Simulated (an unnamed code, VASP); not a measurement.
One calculation of BaSr3Ti4O12, two programs

The input INCAR:

```
SYSTEM = BaSr3Ti4O12
PREC = Accurate
ENCUT = 600
EDIFF = 1E-6
ISMEAR = 0
SIGMA = 0.02
LREAL = Auto
LASPH = .TRUE.
NELM = 100
ALGO = Normal
ISIF = 3
LWAVE = .FALSE.
LCHARG = .FALSE.
GGA = PS
IBRION = 2
NSW = 100
EDIFFG = -0.005
```

The input KPOINTS:

```
regular mesh
0
G
  6 6 6
  0 0 0
```

Contents of POSCAR:

```
BaSr3Ti4O12
1.0
   -3.9304600000      3.9304600000      3.9304600000
    3.9304600000     -3.9304600000      3.9304600000
    3.9304600000      3.9304600000     -3.9304600000
Ba Sr Ti O
1 3 4 12
Direct
    0.5000000000      0.5000000000      0.5000000000
    0.0000000000      0.0000000000      0.5000000000
    0.0000000000      0.5000000000      0.0000000000
    0.5000000000      0.0000000000      0.0000000000
    0.0000000000      0.0000000000      0.0000000000
    0.5000000000      0.5000000000      0.0000000000
    0.5000000000      0.0000000000      0.5000000000
    0.0000000000      0.5000000000      0.5000000000
    0.0000000000      0.2500000000      0.2500000000
    0.5000000000      0.7500000000      0.2500000000
    0.5000000000      0.2500000000      0.7500000000
    0.0000000000      0.7500000000      0.7500000000
    0.2500000000      0.0000000000      0.2500000000
    0.7500000000      0.5000000000      0.2500000000
    0.7500000000      0.0000000000      0.7500000000
    0.2500000000      0.5000000000      0.7500000000
    0.2500000000      0.2500000000      0.0000000000
    0.7500000000      0.7500000000      0.0000000000
    0.7500000000      0.2500000000      0.5000000000
    0.2500000000      0.7500000000      0.5000000000
```

Input for the unnamed code:

```yaml
crystal:
  lattice:
    - [-3.93046, 3.93046, 3.93046]
    - [3.93046, -3.93046, 3.93046]
    - [3.93046, 3.93046, -3.93046]
  atoms:
    - { symbol: Ba, position: [0.5, 0.5, 0.5] }
    - { symbol: Sr, position: [0.0, 0.0, 0.5] }
    - { symbol: Sr, position: [0.0, 0.5, 0.0] }
    - { symbol: Sr, position: [0.5, 0.0, 0.0] }
    - { symbol: Ti, position: [0.0, 0.0, 0.0] }
    - { symbol: Ti, position: [0.5, 0.5, 0.0] }
    - { symbol: Ti, position: [0.5, 0.0, 0.5] }
    - { symbol: Ti, position: [0.0, 0.5, 0.5] }
    - { symbol: O, position: [0.0, 0.25, 0.25] }
    - { symbol: O, position: [0.5, 0.75, 0.25] }
    - { symbol: O, position: [0.5, 0.25, 0.75] }
    - { symbol: O, position: [0.0, 0.75, 0.75] }
    - { symbol: O, position: [0.25, 0.0, 0.25] }
    - { symbol: O, position: [0.75, 0.5, 0.25] }
    - { symbol: O, position: [0.75, 0.0, 0.75] }
    - { symbol: O, position: [0.25, 0.5, 0.75] }
    - { symbol: O, position: [0.25, 0.25, 0.0] }
    - { symbol: O, position: [0.75, 0.75, 0.0] }
    - { symbol: O, position: [0.75, 0.25, 0.5] }
    - { symbol: O, position: [0.25, 0.75, 0.5] }
basis:
  ecutwfc: 420
kpoints:
  mp_grid: { grid: [6, 6, 6] }
hamiltonian:
  xc: pbesol
scf:
  occupations: { method: gaussian, width: 0.02 }
output:
  forces: true
  stress: true
  eigenvalues: true
  write_density: true
  write_potential: true
  elf: true
  volumetric_format: npy
relax:
  adjacent_minimum: "off"
  f_tol: 0.005
  max_steps: 80
  cell: { stress_tol: 0.05 }
```

Alike in both runs: task relaxation of cell and atoms; functional PBEsol; k mesh 6 × 6 × 6; occupations gaussian, width 0.02 eV; no spin polarisation.

```csv
,VASP,unnamed code
version,VASP 6.6.1,unnamed code
potentials or method,"VASP PAW PBE potentials, release 64 (Ba_sv, Sr_sv, Ti_sv, O)","scalar-relativistic, plane waves, PAW"
plane-wave cutoff (eV),600,420
valence electrons in the cell,160,160
```

|  | VASP | unnamed code | unnamed code less VASP |
| --- | --- | --- | --- |
| gap on the k mesh at the Fermi level, each at its own relaxed structure (eV) | 1.79 | 1.84 | +0.050 |
| relaxed volume (Å³/atom) | 12.02 | 11.97 | -0.056 |
| relaxed length of the cell vector where the two differ most in proportion (Å) | 6.785 | 6.774 | -0.0105 |

VASP's potentials were made for PBE, not for PBEsol.

Neither program's run includes spin-orbit coupling.

How long it took:

- unnamed code: 93 s of wall time on 4 threads of an Intel Xeon at 2.7 GHz, started by `dft run input.yaml --threads 4 --pin off --max-ram 10240MiB --backend cpu --events-out ev --progress --plain --runs-dir out`.

Each time is that of a single run on a shared host, so it is rough. The unnamed code's time covers its whole relaxation, of 6 steps. The unnamed code was a development build. These times show the scale of the cost.
